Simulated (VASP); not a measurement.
## GaAs: electric field gradients with PBE

The system is GaAs.

```
CELL_PARAMETERS angstrom
0.00000 2.81943 2.84063
2.81943 0.00000 2.84063
2.81943 2.81943 0.00000
ATOMIC_POSITIONS crystal
Ga 0.00000 0.00000 0.00000
As 0.25000 0.25000 0.25000
```

```yaml
Program: VASP 6.6.1
Task: electric field gradients
Functional: PBE
Potentials_or_basis: VASP PAW PBE potentials, release 64 (Ga_d, As)
Cutoff: 400 eV
k_mesh: 4 × 4 × 4
Occupations: gaussian, width 0.01 eV
Spin: no spin polarisation
Dipole_correction: no
Further_INCAR_settings: ALGO = Normal; EDIFF = 1e-08; NBANDS = 16
```

```
Pressure                                : 3.6 GPa
Band gap on the k mesh                  : 0.50 eV
Largest electric field gradient by atom : Ga -1.2; As +2.6 V/Å²
```

Stress tensor (GPa, compression positive):
```
3.72 0.00 0.00
0.00 3.72 0.00
0.00 0.00 3.26
```

Levels at points of the mesh, in eV from the valence-band top:
| k point | band 5 | band 6 | band 7 | band 8 | band 9 | band 10 | band 11 | band 12 | band 13 | band 14 |
| --- | --- | --- | --- | --- | --- | --- | --- | --- | --- | --- |
| (0.00, 0.00, 0.00) | -14.80 | -12.75 | -0.04 | 0.00 | 0.00 | 0.50 | 3.67 | 3.67 | 3.69 | 7.57 |
| (0.50, 0.00, 0.00) | -14.79 | -10.97 | -6.68 | -1.19 | -1.13 | 0.97 | 4.56 | 4.61 | 7.73 | 10.40 |
| (0.50, 0.50, 0.00) | -14.79 | -10.24 | -6.89 | -2.67 | -2.67 | 1.45 | 1.67 | 10.13 | 10.13 | 10.94 |
| (0.50, 0.00, 0.50) | -14.79 | -10.22 | -6.85 | -2.73 | -2.72 | 1.41 | 1.60 | 10.11 | 10.16 | 11.00 |

Electric field gradients, principal values (V/Å²):
| atom | least | middle | greatest (by size) |
| --- | --- | --- | --- |
| 1 Ga | 0.583 | 0.590 | -1.173 |
| 2 As | -1.281 | -1.282 | 2.563 |

It took 18 s on 1 thread of Intel Xeon 8481C, on a shared host, peak memory 0.15 GiB.

Caveat: the k points lie up to 0.48 Å⁻¹ apart; semilocal functionals underestimate gaps, and a narrow one can read as zero; without QUAD_EFG the Cq values of the log hold for a quadrupole moment of 1 mb, not for the nuclei. A k mesh can miss the band edges.
